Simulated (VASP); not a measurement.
# MoS2 (R3m) in VASP: a series of runs

MoS2 is run at these levels: PBE; tasks: single point.

All numbers are computed with VASP 6.6.1; they aren't measurements. Logs are shortened: lines on timing, memory, paths and dates and some standing lists are left out, and cuts for length are marked.

**1. The cell of the first run**

Symmetry: R3m, No. 160, trigonal system. Conventional cell: a = 3.175 Å, b = 3.175 Å, c = 18.582 Å, α = 90.00°, β = 90.00°, γ = 120.00°. Within 3.2 Å of Mo (site symmetry 3m) lie 6 S at 2.40 Å and 6 Mo at 3.18 Å. Within 3.2 Å of S (site symmetry 3m) lie 3 Mo at 2.40 Å and 7 S at 3.11 to 3.18 Å. Within 3.2 Å of S (site symmetry 3m) lie 3 Mo at 2.40 Å and 7 S at 3.11 to 3.18 Å.

**2. Single point, PBE**

File INCAR:

```
PREC = Accurate ; ENCUT = 500
EDIFF = 1E-6 ; ISMEAR = 0
SIGMA = 0.01 ; LREAL = False
LASPH = True ; NELM = 120
ALGO = Normal ; ISIF = 2
LWAVE = False ; LCHARG = True
GGA = PE ; LELF = True
LVHAR = True ; NBANDS = 20
GGA_COMPAT = False
```

File KPOINTS:

```
regular mesh
0
Gamma
  6 6 6
```

File POSCAR:

```
MoS2
1.0
    1.5875907347      0.9165959380      6.1939395993
   -1.5875907347      0.9165959380      6.1939395993
    0.0000000000     -1.8331918760      6.1939395993
Mo S
1 2
Direct
   -0.0000146007     -0.0000146007     -0.0000146007
    0.4170015121      0.4170015121      0.4170015121
    0.2496797553      0.2496797553      0.2496797553
```

Potentials or basis: VASP PAW PBE potentials, release 64 (Mo_sv, S).

Command:

```bash
$ cat potpaw_PBE.64/Mo_sv/POTCAR potpaw_PBE.64/S/POTCAR > POTCAR
$ mpirun -np 1 vasp_std > vasp.out
```

OUTCAR:

```text
PREC = Accurate
   ENCUT = 500
   EDIFF = 1E-6
   ISMEAR = 0
   LREAL = False
   LASPH = True
   NELM = 120
   ISIF = 2
   GGA = PE

 ion  position               nearest neighbor table
   1  1.000  1.000  1.000-   3 2.40   3 2.40   3 2.40   2 2.40   2 2.40   2 2.40
   2  0.417  0.417  0.417-   1 2.40   1 2.40   1 2.40
   3  0.250  0.250  0.250-   1 2.40   1 2.40   1 2.40

  LATTYP: Found a trigonal (rhomboedric) cell.
 ALAT       =     6.4595263150
 COS(alpha) =     0.8791891991

  Lattice vectors:

 A1 = (   1.5875907347,   0.9165959380,   6.1939395993)
 A2 = (  -1.5875907347,   0.9165959380,   6.1939395993)
 A3 = (   0.0000000000,  -1.8331918760,   6.1939395993)

Analysis of symmetry for initial positions (statically):
=====================================================================
 Subroutine PRICEL returns:
 Original cell was already a primitive cell.

 Routine SETGRP: Setting up the symmetry group for a
 trigonal (rhombohedral) supercell.

 Subroutine GETGRP returns: Found  6 space group operations
 (whereof  6 operations were pure point group operations)
 out of a pool of 12 trial point group operations.

The static configuration has the point symmetry C_3v.

Analysis of symmetry for dynamics (positions and initial velocities):
=====================================================================
 Subroutine PRICEL returns:
 Original cell was already a primitive cell.

 Routine SETGRP: Setting up the symmetry group for a
 trigonal (rhombohedral) supercell.

 Subroutine GETGRP returns: Found  6 space group operations
 (whereof  6 operations were pure point group operations)
 out of a pool of 12 trial point group operations.

The dynamic configuration has the point symmetry C_3v.

 Subroutine INISYM returns: Found  6 space group operations
 (whereof  6 operations are pure point group operations),
 and found     1 'primitive' translations

----------------------------------------------------------------------------------------

                                     Primitive cell

  volume of cell :      54.0798

  direct lattice vectors                    reciprocal lattice vectors
     1.587590735  0.916595938  6.193939599     0.314942629  0.181832212  0.053816045
    -1.587590735  0.916595938  6.193939599    -0.314942629  0.181832212  0.053816045
     0.000000000 -1.833191876  6.193939599     0.000000000 -0.363664423  0.053816045

  length of vectors
     6.459526315  6.459526315  6.459526315     0.367624781  0.367624781  0.367624781

  position of ions in fractional coordinates (direct lattice)
     0.999985399  0.999985399  0.999985399
     0.417001512  0.417001512  0.417001512
     0.249679755  0.249679755  0.249679755

  ion indices of the primitive-cell ions
   primitive index   ion index
                 1           1
                 2           2
                 3           3

----------------------------------------------------------------------------------------

 KPOINTS: regular mesh

Automatic generation of k-mesh.
 Grid dimensions read from file:
 generate k-points for:    6    6    6

 Generating k-lattice:

  Cartesian coordinates                     Fractional coordinates (reciprocal lattice)
     0.052490438  0.030305369  0.008969341     0.166666667  0.000000000  0.000000000
    -0.052490438  0.030305369  0.008969341     0.000000000  0.166666667  0.000000000
     0.000000000 -0.060610737  0.008969341     0.000000000  0.000000000  0.166666667

  Length of vectors
     0.061270797  0.061270797  0.061270797

  Shift w.r.t. Gamma in fractional coordinates (k-lattice)
     0.000000000  0.000000000  0.000000000

 Subroutine IBZKPT returns following result:
 ===========================================

 Found     32 irreducible k-points:

 Following reciprocal coordinates:
            Coordinates               Weight
  0.000000  0.000000  0.000000      1.000000
  0.166667  0.000000  0.000000      6.000000
  0.333333  0.000000  0.000000      6.000000
  0.500000  0.000000  0.000000      3.000000
  0.166667  0.166667  0.000000      6.000000
  0.333333  0.166667  0.000000     12.000000
[... 16 lines left out ...]
  0.500000  0.500000  0.166667      6.000000
 -0.333333  0.500000  0.166667     12.000000
 [... further k-points ...]
   k-points           NKPTS =     32   k-points in BZ     NKDIM =     32   number of bands    NBANDS=     20
   number of dos      NEDOS =    301   number of ions     NIONS =      3
   total plane-waves  NPLWV = 110592
   dimension x,y,z NGX =    48 NGY =   48 NGZ =   48
   dimension x,y,z NGXF=    96 NGYF=   96 NGZF=   96
   ions per type =               1   2
   NGX,Y,Z   is equivalent  to a cutoff of  12.35, 12.35, 12.35 a.u.
   NGXF,Y,Z  is equivalent  to a cutoff of  24.71, 24.71, 24.71 a.u.
 SYSTEM =  unknown system
   PREC   = accura    normal or accurate (medium, high low for compatibility)
   ISTART =      0    job   : 0-new  1-cont  2-samecut
   ICHARG =      2    charge: 1-file 2-atom 10-const
   ISPIN  =      1    spin polarized calculation?
   LNONCOLLINEAR =      F non collinear calculations
   LSORBIT =      F    spin-orbit coupling
   LASPH  =      T    aspherical Exc in radial PAW
   ENCUT  =  500.0 eV  36.75 Ry    6.06 a.u.  11.78 11.78 11.78*2*pi/ulx,y,z
   NELM   =    120;   NELMIN=  2; NELMDL= -5     # of ELM steps
   EDIFF  = 0.1E-05   stopping-criterion for ELM
   LREAL  =      F    real-space projection
   EDIFFG = 0.1E-04   stopping-criterion for IOM
   NSW    =      0    number of steps for IOM
   IBRION =     -1    ionic relax: 0-MD 1-quasi-New 2-CG
   NFREE  =      0    steps in history (QN), initial steepest desc. (CG)
   ISIF   =      2    stress and relaxation
   ISYM   =      2    0-nonsym 1-usesym 2-fastsym
   POTIM  = 0.5000    time-step for ionic-motion
   TEBEG  =    0.0;   TEEND  =   0.0 temperature during run
   PSTRESS=    0.0 pullay stress
   NELECT =      26.0000    total number of electrons
   NUPDOWN=      -1.0000    fix difference up-down
   EMIN   =  10.00;   EMAX   =-10.00  energy-range for DOS
   EFERMI =   0.00;   METHOD = LEGACY
   ISMEAR =     0;   SIGMA  =   0.01  broadening in eV -4-tet -1-fermi 0-gaus
   EFERMI_NEDOS =   21; number of points for ismear=-14 and -15
   IALGO  =     38    algorithm
   IMIX   =      4    mixing-type and parameters
     AMIX     =   0.40;   BMIX     =  1.00
     AMIX_MAG =   1.60;   BMIX_MAG =  1.00
  volume/ion in A,a.u.               =      18.03       121.65
  Fermi-wavevector in a.u.,A,eV,Ry     =   1.282491  2.423557 22.378639  1.644784
  Thomas-Fermi vector in A             =   2.414800
   LORBIT       =      0    0 simple, 1 ext, 2 COOP (PROOUT), +10 PAW based schemes
   GGA     = PE    functional components
   LHFCALC =     F    Hartree Fock is set to
   AEXX    =    0.0000 exact exchange contribution
   IVDW    =     0    specifies the selected vdW correction
   LEPSILON=     F    determine dielectric tensor
   LRPA    =     F    only Hartree local field effects (RPA)
 non-spin polarized calculation
 Gauss-broadening in eV      SIGMA  =   0.01
  energy-cutoff  :      500.00
  volume of cell :       54.08
 maximum number of plane-waves:      1384
   NGX = 23   NGY = 23   NGZ = 23

 number of electron      25.9999998 magnetization

 Free energy of the ion-electron system (eV)
  ---------------------------------------------------
  ext. energy  EPLUGINS =         0.00000000
  ---------------------------------------------------
  free energy    TOTEN  =       -21.81286248 eV

  energy without entropy =      -21.81286248  energy(sigma->0) =      -21.81286248

 E-fermi :   7.6314     XC(G=0): -10.7471

 val. band max:        7.3988284129   @ k =   0.5000   0.5000   0.5000
 cond. band min:       8.3675833409   @ k =  -0.1667   0.1667   0.0000
 fundamental gap:      0.9687549280
 Fermi energy:         7.6313605438

 k-point     1 :       0.0000    0.0000    0.0000
  band No.  band energies     occupation
      1     -54.1368      2.00000
      2     -28.2885      2.00000
      3     -28.0723      2.00000
      4     -28.0723      2.00000
      5      -7.5591      2.00000
      6      -5.9112      2.00000
[... 12 lines left out ...]
     19      15.5266      0.00000
     20      15.8816      0.00000

 k-point     2 :       0.1667    0.0000    0.0000
  band No.  band energies     occupation
      1     -54.1271      2.00000
      2     -28.2693      2.00000
      3     -28.1699      2.00000
      4     -28.0946      2.00000
      5      -7.1514      2.00000
      6      -5.7816      2.00000
[... 12 lines left out ...]
     19      16.0246      0.00000
     20      16.5693      0.00000

 k-point     3 :       0.3333    0.0000    0.0000
  band No.  band energies     occupation
      1     -54.1077      2.00000
      2     -28.3608      2.00000
      3     -28.2307      2.00000
      4     -28.1388      2.00000
      5      -6.1937      2.00000
      6      -5.4835      2.00000
[... 12 lines left out ...]
     19      14.8218      0.00000
     20      15.2216      0.00000

 k-point     4 :       0.5000    0.0000    0.0000
  band No.  band energies     occupation
      1     -54.0980      2.00000
      2     -28.4541      2.00000
      3     -28.2112      2.00000
      4     -28.1607      2.00000
      5      -5.5882      2.00000
      6      -5.3149      2.00000
[... 12 lines left out ...]
     19      14.2553      0.00000
     20      14.8014      0.00000

 k-point     5 :       0.1667    0.1667    0.0000
  band No.  band energies     occupation
      1     -54.1271      2.00000
      2     -28.2693      2.00000
      3     -28.1699      2.00000
      4     -28.0946      2.00000
      5      -7.1349      2.00000
      6      -5.8095      2.00000
[... 12 lines left out ...]
     19      16.0888      0.00000
     20      16.4726      0.00000
[... 353 lines left out ...]
      6      -5.3706      2.00000
[... 12 lines left out ...]
     19      15.8396      0.00000
     20      16.0703      0.00000

 k-point    22 :      -0.1667    0.3333    0.1667
  band No.  band energies     occupation
      1     -54.0980      2.00000
      2     -28.4065      2.00000
      3     -28.2113      2.00000
      4     -28.2102      2.00000
      5      -5.6061      2.00000
      6      -5.3048      2.00000
[... 12 lines left out ...]
     19      15.5043      0.00000
     20      16.0778      0.00000

 k-point    23 :       0.5000    0.5000    0.1667
  band No.  band energies     occupation
      1     -54.1077      2.00000
      2     -28.3607      2.00000
      3     -28.2307      2.00000
      4     -28.1388      2.00000
      5      -6.0478      2.00000
      6      -5.6655      2.00000
[... 12 lines left out ...]
     19      15.0657      0.00000
     20      15.9989      0.00000

 k-point    24 :      -0.3333    0.5000    0.1667
  band No.  band energies     occupation
      1     -54.0980      2.00000
      2     -28.4065      2.00000
      3     -28.2113      2.00000
      4     -28.2102      2.00000
      5      -5.5097      2.00000
      6      -5.4096      2.00000
[... 12 lines left out ...]
     19      15.5691      0.00000
     20      15.9409      0.00000

 [... further k-points ...]
[... 5 lines left out ...]
  --------------------------------------------------------------------------------------
  -------------------------------------------------------------------------------------
  Total        0.6112208      0.6112208      1.0692275      0.0000000      0.0000000      0.0000000
  in kB       18.1081460     18.1081460     31.6771423      0.0000000      0.0000000      0.0000000
  external PRESSURE =      22.6311447 kB  Pullay stress =       0.0000000 kB

 VOLUME and BASIS-vectors are now :
 -----------------------------------------------------------------------------
  energy-cutoff  :      500.00
  volume of cell :       54.08
      direct lattice vectors                 reciprocal lattice vectors
     1.587590735  0.916595938  6.193939599     0.314942629  0.181832212  0.053816045
    -1.587590735  0.916595938  6.193939599    -0.314942629  0.181832212  0.053816045
     0.000000000 -1.833191876  6.193939599     0.000000000 -0.363664423  0.053816045

 POSITION                                       TOTAL-FORCE (eV/Angst)
 -----------------------------------------------------------------------------------
      0.00000      0.00000     18.58155         0.000000     -0.000000      0.001360
      0.00000      0.00000      7.74865         0.000000     -0.000000      0.101460
      0.00000      0.00000      4.63950         0.000000      0.000000     -0.102820
 -----------------------------------------------------------------------------------
    total drift:                               -0.000000     -0.000000     -0.000048

  FREE ENERGIE OF THE ION-ELECTRON SYSTEM (eV)
  ---------------------------------------------------
  free  energy   TOTEN  =       -21.8128624807 eV

  energy  without entropy=      -21.8128624807  energy(sigma->0) =      -21.81286248
```

Wall time 2.2 min (1 thread of Intel Xeon (Emerald Rapids), shared host); peak memory 0.31 GiB.

What came out:

| Item | Value |
| --- | --- |
| Free energy | -21.8129 eV |
| Pressure | 2.3 GPa |
| Largest force | 0.103 eV/Å |
| Band gap on the k mesh | 0.97 eV (least direct gap 1.69 eV) |

Forces on the atoms (eV/Å):
```
Mo   0.000  0.000  0.001
S    0.000  0.000  0.101
S    0.000  0.000 -0.103
```

A k mesh can miss the band edges.

**3. Single point, PBE, non-collinear spin, zero start, spin-orbit coupling**

File INCAR:

```
PREC     = Accurate       # precision mode
ENCUT    = 500            # plane-wave cutoff, eV
EDIFF    = 1E-6           # SCF threshold, eV
ISMEAR   = -1             # smearing method
SIGMA    = 0.02           # smearing width, eV
LREAL    = F              # projectors in reciprocal space
LASPH    = T              # aspherical terms in the spheres
NELM     = 200            # most SCF steps
ALGO     = Normal         # electronic algorithm
ISIF     = 2              # what is computed and relaxed
LWAVE    = F              # write WAVECAR
LCHARG   = F              # write CHGCAR
MAGMOM   = 0 0 0 0 0 0 0 0 0 # initial moments
LORBIT   = 11             # projections on sites
LSORBIT  = T              # spin-orbit coupling
GGA_COMPAT= F            
LORBMOM  = T            
LMAXMIX  = 4              # l up to which the mixer works
GGA      = PE             # functional
NBANDS   = 39             # bands
```

File KPOINTS:

```
Automatic mesh
0
Gamma
  6 6 6
```

POSCAR is that of step 2.

Potentials or basis: VASP PAW PBE potentials, release 64 (Mo_sv, S).

Command:

```bash
$ cat potpaw_PBE.64/Mo_sv/POTCAR potpaw_PBE.64/S/POTCAR > POTCAR
$ mpirun -np 1 vasp_ncl > vasp.out
```

Wall time 18 min (1 thread of Intel Xeon (Emerald Rapids), shared host); peak memory 0.8 GiB.

Results (log left out):

```yaml
Free_energy: -21.9112 eV
Pressure: 2.3 GPa
Largest_force: 0.105 eV/Å
Net_moment: 0.00 μB per cell
Valence_electrons_inside_the_program's_atomic_spheres: Mo 12.46; S 3.71
```

Forces in eV/Å, atoms in the order of the input:
```
Mo   0.000  0.000  0.001
S    0.000  0.000  0.104
S    0.000  0.000 -0.105
```

Stress tensor (GPa, compression positive):
```
1.83 0.00 0.00
0.00 1.83 0.00
0.00 0.00 3.19
```

Moments on the atoms (μB; x, y, z):
```
Mo  0.00 0.00 0.00
S   0.00 0.00 0.00
S   0.00 0.00 0.00
```

Caveat: the k points lie up to 0.38 Å⁻¹ apart.
